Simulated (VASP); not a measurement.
# MoS2 in VASP: further runs, part 2 of 2

VASP 6.6.1. Earlier steps stand in the parts before.

**5. Single point, PBE**

INCAR reads:

```
SYSTEM = MoS2
PREC = Accurate ; ENCUT = 400
EDIFF = 1E-6 ; ISMEAR = 0
SIGMA = 0.01 ; LREAL = .False.
LASPH = .True. ; NELM = 120
ALGO = Normal ; ISIF = 2
LWAVE = .False. ; LCHARG = .False.
LDIPOL = .True. ; IDIPOL = 3
DIPOL = 0.5 0.5 0.500 ; GGA = PE
NBANDS = 20 ; GGA_COMPAT = .False.
NELMDL = -8
```

KPOINTS reads:

```
Automatic mesh
0
Gamma
  18 18 1
  0 0 0
```

POSCAR reads:

```
MoS2
1.0
    3.1690000000      0.0000000000      0.0000000000
   -1.5845000000      2.7444345050      0.0000000000
    0.0000000000      0.0000000000     19.2661702360
S Mo
2 1
Direct
    0.3333333333      0.6666666667      0.4186170838
    0.3333333333      0.6666666667      0.5813829162
    0.6666666667      0.3333333333      0.5000000000
```

Potentials or basis: VASP PAW PBE potentials, release 64 (S, Mo_sv).

Launch:

```
$ cat potpaw_PBE.64/S/POTCAR potpaw_PBE.64/Mo_sv/POTCAR > POTCAR
$ mpirun -np 1 vasp_std > vasp.out
```

OUTCAR:

```text
SYSTEM = MoS2
   PREC = Accurate
   ENCUT = 400
   EDIFF = 1E-6
   ISMEAR = 0
   LREAL = .False.
   LASPH = .True.
   NELM = 120
   ISIF = 2
   GGA = PE
   NELMDL = -8

 ion  position               nearest neighbor table
   1  0.333  0.667  0.419-   3 2.41   3 2.41   3 2.41
   2  0.333  0.667  0.581-   3 2.41   3 2.41   3 2.41
   3  0.667  0.333  0.500-   1 2.41   2 2.41   1 2.41   2 2.41   1 2.41   2 2.41

  LATTYP: Found a hexagonal cell.
 ALAT       =     3.1690000000
 C/A-ratio  =     6.0795740726

  Lattice vectors:

 A1 = (   3.1690000000,   0.0000000000,   0.0000000000)
 A2 = (  -1.5845000000,   2.7444345050,   0.0000000000)
 A3 = (   0.0000000000,   0.0000000000,  19.2661702360)

Analysis of symmetry for initial positions (statically):
=====================================================================
 Subroutine PRICEL returns:
 Original cell was already a primitive cell.

 Routine SETGRP: Setting up the symmetry group for a
 hexagonal supercell.

 Subroutine GETGRP returns: Found 12 space group operations
 (whereof 12 operations were pure point group operations)
 out of a pool of 24 trial point group operations.

The static configuration has the point symmetry D_3h.

Analysis of symmetry for dynamics (positions and initial velocities):
=====================================================================
 Subroutine PRICEL returns:
 Original cell was already a primitive cell.

 Routine SETGRP: Setting up the symmetry group for a
 hexagonal supercell.

 Subroutine GETGRP returns: Found 12 space group operations
 (whereof 12 operations were pure point group operations)
 out of a pool of 24 trial point group operations.

The dynamic configuration has the point symmetry D_3h.

 Subroutine INISYM returns: Found 12 space group operations
 (whereof 12 operations are pure point group operations),
 and found     1 'primitive' translations

----------------------------------------------------------------------------------------

                                     Primitive cell

  volume of cell :     167.5601

  direct lattice vectors                    reciprocal lattice vectors
     3.169000000  0.000000000  0.000000000     0.315556958  0.182186895  0.000000000
    -1.584500000  2.744434505  0.000000000     0.000000000  0.364373789  0.000000000
     0.000000000  0.000000000 19.266170236     0.000000000  0.000000000  0.051904452

  length of vectors
     3.169000000  3.169000000 19.266170236     0.364373789  0.364373789  0.051904452

  position of ions in fractional coordinates (direct lattice)
     0.333333333  0.666666667  0.418617084
     0.333333333  0.666666667  0.581382916
     0.666666667  0.333333333  0.500000000

  ion indices of the primitive-cell ions
   primitive index   ion index
                 1           1
                 2           2
                 3           3

----------------------------------------------------------------------------------------

 KPOINTS: Automatic mesh

Automatic generation of k-mesh.
 Grid dimensions read from file:
 generate k-points for:   18   18    1

 Generating k-lattice:

  Cartesian coordinates                     Fractional coordinates (reciprocal lattice)
[... 39 lines left out ...]
  0.333333  0.111111  0.000000     12.000000
  0.388889  0.111111  0.000000     12.000000
 [... further k-points ...]
   k-points           NKPTS =     37   k-points in BZ     NKDIM =     37   number of bands    NBANDS=     20
   number of dos      NEDOS =    301   number of ions     NIONS =      3
   total plane-waves  NPLWV =  72576
   dimension x,y,z NGX =    24 NGY =   24 NGZ =  126
   dimension x,y,z NGXF=    48 NGYF=   48 NGZF=  252
   ions per type =               2   1
   NGX,Y,Z   is equivalent  to a cutoff of  12.59, 12.59, 10.87 a.u.
   NGXF,Y,Z  is equivalent  to a cutoff of  25.18, 25.18, 21.74 a.u.
 SYSTEM =  MoS2
   PREC   = accura    normal or accurate (medium, high low for compatibility)
   ISTART =      0    job   : 0-new  1-cont  2-samecut
   ICHARG =      2    charge: 1-file 2-atom 10-const
   ISPIN  =      1    spin polarized calculation?
   LNONCOLLINEAR =      F non collinear calculations
   LSORBIT =      F    spin-orbit coupling
   LASPH  =      T    aspherical Exc in radial PAW
   ENCUT  =  400.0 eV  29.40 Ry    5.42 a.u.   5.17  5.17 31.42*2*pi/ulx,y,z
   NELM   =    120;   NELMIN=  2; NELMDL= -8     # of ELM steps
   EDIFF  = 0.1E-05   stopping-criterion for ELM
   LREAL  =      F    real-space projection
   EDIFFG = 0.1E-04   stopping-criterion for IOM
   NSW    =      0    number of steps for IOM
   IBRION =     -1    ionic relax: 0-MD 1-quasi-New 2-CG
   NFREE  =      0    steps in history (QN), initial steepest desc. (CG)
   ISIF   =      2    stress and relaxation
   ISYM   =      2    0-nonsym 1-usesym 2-fastsym
   POTIM  = 0.5000    time-step for ionic-motion
   TEBEG  =    0.0;   TEEND  =   0.0 temperature during run
   PSTRESS=    0.0 pullay stress
   NELECT =      26.0000    total number of electrons
   NUPDOWN=      -1.0000    fix difference up-down
   EMIN   =  10.00;   EMAX   =-10.00  energy-range for DOS
   EFERMI =   0.00;   METHOD = LEGACY
   ISMEAR =     0;   SIGMA  =   0.01  broadening in eV -4-tet -1-fermi 0-gaus
   EFERMI_NEDOS =   21; number of points for ismear=-14 and -15
   IALGO  =     38    algorithm
   IMIX   =      4    mixing-type and parameters
     AMIX     =   0.40;   BMIX     =  1.00
     AMIX_MAG =   1.60;   BMIX_MAG =  1.00
  volume/ion in A,a.u.               =      55.85       376.92
  Fermi-wavevector in a.u.,A,eV,Ry     =   0.879716  1.662422 10.529550  0.773900
  Thomas-Fermi vector in A             =   1.999978
   LORBIT       =      0    0 simple, 1 ext, 2 COOP (PROOUT), +10 PAW based schemes
   GGA     = PE    functional components
   LHFCALC =     F    Hartree Fock is set to
   AEXX    =    0.0000 exact exchange contribution
   IVDW    =     0    specifies the selected vdW correction
   LEPSILON=     F    determine dielectric tensor
   LRPA    =     F    only Hartree local field effects (RPA)
 non-spin polarized calculation
 Gauss-broadening in eV      SIGMA  =   0.01
  energy-cutoff  :      400.00
  volume of cell :      167.56
 maximum number of plane-waves:      3067
 NGX is ok and might be reduce to    24
   NGX = 11   NGY = 11   NGZ = 63

 dipolmoment           0.000000      0.000000      0.000000 electrons x Angstroem

 number of electron      25.9999999 magnetization

 dipolmoment           0.000000      0.000000     -0.000000 electrons x Angstroem

 Free energy of the ion-electron system (eV)
  ---------------------------------------------------
  ext. energy  EPLUGINS =         0.00000000
  ---------------------------------------------------
  free energy    TOTEN  =       -21.84728182 eV

  energy without entropy =      -21.84728182  energy(sigma->0) =      -21.84728182

 E-fermi :  -1.7284     XC(G=0):  -3.9875

 val. band max:       -1.8353202751   @ k =   0.3333   0.3333   0.0000
 cond. band min:      -0.1003577791   @ k =   0.3333   0.3333   0.0000
 fundamental gap:      1.7349624960
 Fermi energy:        -1.7284012721

 k-point     1 :       0.0000    0.0000    0.0000
  band No.  band energies     occupation
      1     -62.6804      2.00000
      2     -36.8316      2.00000
      3     -36.6106      2.00000
      4     -36.6106      2.00000
      5     -15.9367      2.00000
      6     -14.6466      2.00000
[... 541 lines left out ...]
     19       6.6779      0.00000
     20       6.7229      0.00000

 [... further k-points ...]

------------------------ aborting loop because EDIFF is reached ----------------------------------------

 vacuum level on the upper side and lower side of the slab       (xc-potential included)        -0.144        -0.144

  FORCE on cell =-STRESS in cart. coord.  units (eV):
  Direction    XX          YY          ZZ          XY          YZ          ZX
  --------------------------------------------------------------------------------------
  -------------------------------------------------------------------------------------
  Total        0.3194767      0.3194767     -0.1514509      0.0000000     -0.0000000      0.0000000
  in kB        3.0547753      3.0547753     -1.4481451      0.0000000     -0.0000000      0.0000000
  external PRESSURE =       1.5538018 kB  Pullay stress =       0.0000000 kB

 VOLUME and BASIS-vectors are now :
 -----------------------------------------------------------------------------
  energy-cutoff  :      400.00
  volume of cell :      167.56
      direct lattice vectors                 reciprocal lattice vectors
     3.169000000  0.000000000  0.000000000     0.315556958  0.182186895  0.000000000
    -1.584500000  2.744434505  0.000000000     0.000000000  0.364373789  0.000000000
     0.000000000  0.000000000 19.266170236     0.000000000  0.000000000  0.051904452

 POSITION                                       TOTAL-FORCE (eV/Angst)
 -----------------------------------------------------------------------------------
     -0.00000      1.82962      8.06515        -0.000000      0.000000      0.008810
     -0.00000      1.82962     11.20102        -0.000000     -0.000000     -0.008810
      1.58450      0.91481      9.63309         0.000000      0.000000     -0.000000
 -----------------------------------------------------------------------------------
    total drift:                               -0.000000      0.000000      0.000000

  FREE ENERGIE OF THE ION-ELECTRON SYSTEM (eV)
  ---------------------------------------------------
  free  energy   TOTEN  =       -21.8472818173 eV

  energy  without entropy=      -21.8472818173  energy(sigma->0) =      -21.84728182

 vacuum level on the upper side and lower side of the slab         3.982         3.982
```

It took 86 s on 1 thread of Intel Xeon 6975P-C (Granite Rapids), shared host; peak memory 0.26 GiB.

What came out:

```yaml
Free_energy: -21.8473 eV
Largest_force: 0.009 eV/Å
Band_gap_on_the_k_mesh: 1.73 eV, direct
```

Forces in eV/Å, atoms in the order of the input:
```
S    0.000  0.000  0.009
S    0.000  0.000 -0.009
Mo   0.000  0.000  0.000
```

**6. Overview**

```csv
cell,k mesh,smearing,gap on the mesh (eV),largest force (eV/Å)
"a = 3.169, b = 3.169, c = 19.266 Å, angles 90.0, 90.0, 120.0°, 3 atoms",6 × 6 × 1,gaussian 0.01 eV,1.73,0.01
"a = 3.169, b = 3.169, c = 19.266 Å, angles 90.0, 90.0, 120.0°, 3 atoms",12 × 12 × 1,gaussian 0.01 eV,1.73,0.01
"a = 3.169, b = 3.169, c = 30.061 Å, angles 90.0, 90.0, 120.0°, 3 atoms",12 × 12 × 1,gaussian 0.05 eV,1.73,0.01
"a = 3.169, b = 3.169, c = 19.266 Å, angles 90.0, 90.0, 120.0°, 3 atoms",18 × 18 × 1,gaussian 0.01 eV,1.73,0.01
```

Alike in all rows: task single point; level PBE; potentials or basis VASP PAW PBE potentials, release 64 (S, Mo_sv); no spin polarisation; cutoff (eV) 400.

On the cell as given the gap runs from 1.73 eV (PBE) to 1.73 eV (PBE); the meshes differ, which moves gaps too.

Absolute energies hang on the potentials; compare differences alone.
